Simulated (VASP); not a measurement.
# SnO2 (C2/c) in VASP: a series of runs, part 2 of 2

VASP 6.6.1. The steps go on from the part before.

**3. Relaxation of cell and atoms, PBE**

The input, INCAR:

```
ALGO     = Normal         # electronic algorithm
EDIFF    = 1E-7           # SCF threshold, eV
EDIFFG   = -0.04          # ionic threshold
ENCUT    = 600            # plane-wave cutoff, eV
GGA      = PE             # functional
IBRION   = 2              # ionic algorithm
ISIF     = 3              # what is computed and relaxed
ISMEAR   = 0              # smearing method
LASPH    = T              # aspherical terms in the spheres
LCHARG   = F              # write CHGCAR
LREAL    = F              # projectors in reciprocal space
LWAVE    = F              # write WAVECAR
NELM     = 100            # most SCF steps
NSW      = 90             # ionic steps
PREC     = Accurate       # precision mode
SIGMA    = 0.1            # smearing width, eV
```

The input, KPOINTS:

```
k-points
0
Gamma
  4 4 4
```

The input, POSCAR:

```
SnO2
1.0
    2.7450463300     -2.9041259000      0.0000000000
    2.7450463300      2.9041259000      0.0000000000
   -2.3038244200      0.0000000000      5.1283138000
Sn O
2 4
Direct
    0.4251840600      0.5748159400      0.2500000000
    0.5748159400      0.4251840600      0.7500000000
    0.8274544500      0.5880697800      0.0908997300
    0.1725455500      0.4119302200      0.9091002700
    0.4119302200      0.1725455500      0.4091002700
    0.5880697800      0.8274544500      0.5908997300
```

Potentials or basis: VASP PAW PBE potentials, release 64 (Sn_d, O).

Launch:

```console
$ cat potpaw_PBE.64/Sn_d/POTCAR potpaw_PBE.64/O/POTCAR > POTCAR
$ mpirun -np 1 vasp_std > vasp.out
```

OUTCAR:

```text
EDIFF = 1E-7
   EDIFFG = -0.04
   ENCUT = 600
   GGA = PE
   IBRION = 2
   ISIF = 3
   ISMEAR = 0
   LASPH = T
   LREAL = F
   NELM = 100
   NSW = 90
   PREC = Accurate

 ion  position               nearest neighbor table
   1  0.425  0.575  0.250-   4 1.80   6 1.80   5 2.05   3 2.05   5 2.31   3 2.31   2 2.94   2 2.94
                             2 3.64   2 3.64
   2  0.575  0.425  0.750-   3 1.80   5 1.80   4 2.05   6 2.05   4 2.31   6 2.31   1 2.94   1 2.94
                             1 3.64   1 3.64
   3  0.827  0.588  0.091-   2 1.80   1 2.05   1 2.31
   4  0.173  0.412  0.909-   1 1.80   2 2.05   2 2.31
   5  0.412  0.173  0.409-   2 1.80   1 2.05   1 2.31
   6  0.588  0.827  0.591-   1 1.80   2 2.05   2 2.31

  LATTYP: Found a base centered monoclinic cell.
 ALAT       =     5.4900926600
 B/A-ratio  =     1.0579515064
 C/A-ratio  =     1.0240317035
[... 200 lines left out ...]
  Total        9.2507414     13.6760312     43.5480669      0.0000000      0.0000000      0.0420227
  in kB      181.2664455    267.9791220    853.3157430      0.0000000      0.0000000      0.8234262
  external PRESSURE =     434.1871035 kB  Pullay stress =       0.0000000 kB
[... 1750 lines left out ...]
     30      10.3766      0.00000
     31      11.0285      0.00000

[... ionic steps 4 to 26 ...]

--------------------------------------- Ionic step       27  -------------------------------------------

 number of electron      52.0000020 magnetization

------------------------ aborting loop because EDIFF is reached ----------------------------------------
[... 75 lines left out ...]
--------------------------------------- Ionic step       29  -------------------------------------------

 number of electron      52.0000022 magnetization

 Free energy of the ion-electron system (eV)
  ---------------------------------------------------
  ext. energy  EPLUGINS =         0.00000000
  ---------------------------------------------------
  free energy    TOTEN  =       -36.97116108 eV

  energy without entropy =      -36.97116108  energy(sigma->0) =      -36.97116108

 E-fermi :   4.1782     XC(G=0): -10.0889

 val. band max:        3.6503745472   @ k =   0.5000   0.5000   0.2500
 cond. band min:       4.9278819554   @ k =   0.0000   0.0000   0.0000
 fundamental gap:      1.2775074082
 Fermi energy:         4.1781623676
[... 847 lines left out ...]
  FREE ENERGIE OF THE ION-ELECTRON SYSTEM (eV)
  ---------------------------------------------------
  free  energy   TOTEN  =       -36.9711610828 eV

  energy  without entropy=      -36.9711610828  energy(sigma->0) =      -36.97116108

 reached required accuracy - stopping structural energy minimisation
```

OSZICAR:

```text
N       E                     dE             d eps       ncg     rms          rms(c)
DAV:   1     0.737224092846E+03    0.73722E+03   -0.28907E+04  1553   0.277E+03
DAV:   2     0.808722757960E+02   -0.65635E+03   -0.63331E+03  1628   0.720E+02
[... 323 lines left out ...]
DAV:   2    -0.369713131008E+02   -0.31813E-03   -0.91152E-03  1817   0.769E-01    0.895E-02
DAV:   3    -0.369711745986E+02    0.13850E-03   -0.48901E-04  2182   0.260E-01    0.366E-02
DAV:   4    -0.369711585104E+02    0.16088E-04   -0.98431E-05  2342   0.128E-01    0.118E-02
DAV:   5    -0.369711603252E+02   -0.18148E-05   -0.18783E-05  1721   0.349E-02    0.520E-03
DAV:   6    -0.369711610295E+02   -0.70427E-06   -0.11075E-06  1898   0.928E-03    0.197E-03
DAV:   7    -0.369711610828E+02   -0.53321E-07   -0.24747E-07  1166   0.490E-03
  29 F= -.36971161E+02 E0= -.36971161E+02  d E =-.538077E-03
```

Run time: 28 min. Hardware: 1 thread of Oxide Virtual Turin-like, shared host; peak memory 0.23 GiB.

Results:

| Quantity | Value |
| --- | --- |
| Free energy | -36.9712 eV |
| Relaxed volume | 14.22 Å³/atom |
| Relaxed cell | a = 4.053 Å, b = 4.053 Å, c = 5.921 Å, α = 109.86°, β = 109.86°, γ = 90.04° |
| Space group after relaxing (to 0.1 Å) | I4_1/amd (No. 141) |
| Energy gained by relaxing | 1008.6 meV/atom |
| Ionic steps | 29 |
| Pressure after relaxing | -0.1 GPa |
| Largest force after relaxing | 0.016 eV/Å |
| Band gap on the k mesh | 1.28 eV (least direct gap 1.61 eV) |

Forces on the atoms (eV/Å):
```
Sn   0.000 -0.003  0.000
Sn   0.000  0.003  0.000
O   -0.001  0.004 -0.015
O    0.001 -0.004  0.015
O    0.001  0.004  0.015
O   -0.001 -0.004 -0.015
```

The path:
| step | energy change (eV) | largest force (eV/Å) | pressure (GPa) | volume (Å³) |
| --- | --- | --- | --- | --- |
| 1 | 0.0000 | 8.5181 | 43.42 | 81.77 |
| 2 | 0.1898 | 0.7330 | -17.90 | 131.65 |
| 3 | -1.6465 | 1.2629 | -17.38 | 118.80 |
| 4 | -2.9415 | 1.6295 | -15.97 | 109.81 |
| 5 | -4.3666 | 2.0222 | -6.18 | 95.25 |
| 6 | -4.3717 | 2.0216 | -2.87 | 93.07 |
| 7 | -4.3815 | 2.0253 | -4.35 | 93.98 |
| 8 | -5.2146 | 1.7658 | -4.31 | 90.64 |
| 9 | -5.5895 | 0.9554 | -1.63 | 86.92 |
| 10 | -5.8017 | 0.8096 | 3.25 | 83.80 |
| 11 | -5.8057 | 0.6712 | 2.52 | 84.16 |
| 12 | -5.9731 | 0.3051 | -0.39 | 85.38 |
| 13 | -5.9819 | 0.3073 | -1.13 | 85.71 |
| 14 | -6.0137 | 0.2500 | 1.14 | 84.74 |
| 15 | -6.0138 | 0.2483 | 1.23 | 84.71 |
| 16 | -6.0274 | 0.1194 | -0.53 | 85.64 |
| 17 | -6.0275 | 0.1226 | -0.41 | 85.57 |
| 18 | -6.0340 | 0.0958 | -0.24 | 85.36 |
| 19 | -6.0370 | 0.1308 | -0.01 | 85.07 |
| 20 | -6.0415 | 0.0631 | 0.59 | 84.86 |
| 21 | -6.0416 | 0.0590 | 0.70 | 84.82 |
| 22 | -6.0439 | 0.0508 | -0.60 | 85.61 |
| 23 | -6.0441 | 0.0446 | -0.34 | 85.44 |
| 24 | -6.0468 | 0.0717 | -0.25 | 85.43 |
| 25 | -6.0489 | 0.1191 | -0.13 | 85.40 |
| 26 | -6.0510 | 0.0641 | 0.21 | 85.16 |
| 27 | -6.0510 | 0.0619 | 0.20 | 85.17 |
| 28 | -6.0513 | 0.0524 | -0.21 | 85.38 |
| 29 | -6.0515 | 0.0161 | -0.06 | 85.30 |

Final structure:
```
Sn O
1.0
     2.86309   -2.86684   -0.10632
     2.86309    2.86684   -0.10632
    -2.65095    0.00000    5.29449
Sn O
2 4
Direct
  0.37425 0.62575 0.25000
  0.62575 0.37425 0.75000
  0.82707 0.57781 0.15486
  0.17293 0.42219 0.84514
  0.42219 0.17293 0.34514
  0.57781 0.82707 0.65486
```

Caveat: spin-orbit coupling is left out, which moves the levels of the heavy elements. A k mesh can miss the band edges.
